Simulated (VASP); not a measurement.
Here is a VASP 6.6.1 calculation.

INCAR

```
  ALGO = Normal
  EDIFF = 1E-6
  ENCUT = 520
  GGA = CA
  ISIF = 2
  ISMEAR = -1
  LASPH = T
  LCHARG = F
  LREAL = F
  LWAVE = F
  NBANDS = 15
  NELM = 60
  PREC = Accurate
  SIGMA = 0.08
```

The input KPOINTS:

```
k-points
0
Gamma
  11 11 15
```

POSCAR

```
Li2Pd
1.0
    4.2267001844     -0.0422670018     -0.0422670018
   -2.1499543895      3.6815632348     -0.0154707964
   -0.0273190000     -0.0273190000      2.7319000000
Li Pd
2 1
Direct
    0.3333333333      0.6666666667      0.5000000000
    0.6666666667      0.3333333333      0.5000000000
    0.0000000000      0.0000000000      0.0000000000
```

Potentials or basis: VASP PAW LDA potentials, release 64 (Li_sv, Pd).

Launch:

```console
$ cat potpaw_LDA.64/Li_sv/POTCAR potpaw_LDA.64/Pd/POTCAR > POTCAR
$ mpirun -np 1 vasp_std > vasp.out
```

Estimate the band gap on the k mesh.

zero (bands 8 and 9 overlap by 2.31 eV).

Predict the largest force.

0.047 eV/Å.

Forces on the atoms (eV/Å):
```
Li   0.047  0.000 -0.002
Li  -0.047  0.000  0.002
Pd   0.000  0.000  0.000
```

Caveat: the cell differs from its parent crystal (equal xy, yz and zx shear strains of -2 %).

The LDA single point behind this (3 atoms in its input) took 2.8 min on one MPI rank of AMD EPYC 9R45 (Zen 5). The host was shared, so the time is rough.
